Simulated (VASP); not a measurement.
Write the native input for VASP 6.6.1 that does the following.

```
Task                   : single point
Functional             : PBEsol
Potentials or basis    : VASP PAW PBE potentials, release 64 (Li_sv)
Cutoff                 : 750 eV
k mesh                 : 14 × 14 × 14
Occupations            : gaussian, width 0.1 eV
Spin                   : no spin polarisation
Dipole correction      : no
Further INCAR settings : ALGO = Normal; EDIFF = 1e-06; NBANDS = 8
```

The structure of Li lies in POSCAR:

```
Li
1.0
   -2.0297471396      2.0297471396      2.0297471396
    2.0297471396     -2.0297471396      2.0297471396
    2.0297471396      2.0297471396     -2.0297471396
Li
1
Direct
    0.0000000000      0.0000000000      0.0000000000
```

The input as run:

INCAR

```
SYSTEM = Li
PREC = Accurate ; ENCUT = 750
EDIFF = 1E-6 ; ISMEAR = 0
SIGMA = 0.1 ; LREAL = .False.
LASPH = .True. ; NELM = 120
ALGO = Normal ; ISIF = 2
LWAVE = .False. ; LCHARG = .True.
GGA = PS ; LELF = .True.
LVHAR = .True. ; NBANDS = 8
GGA_COMPAT = .False.
```

KPOINTS

```
Automatic mesh
0
Gamma
  14 14 14
  0 0 0
```

Potentials or basis: VASP PAW PBE potentials, release 64 (Li_sv).

Command:

```console
$ cat potpaw_PBE.64/Li_sv/POTCAR > POTCAR
$ mpirun -np 1 vasp_std > vasp.out
```

It gave:

```yaml
Pressure: -3.0 GPa
Band_gap_on_the_k_mesh: zero (an odd number of electrons rules out a gap without spin polarisation)
```

Caveat: the cell stands under tension; the PAW data sets were made with another functional, which shifts forces and pressure a little.

It used 16 s of CPU time on 1 thread of Intel Xeon 8481C, on a shared host.
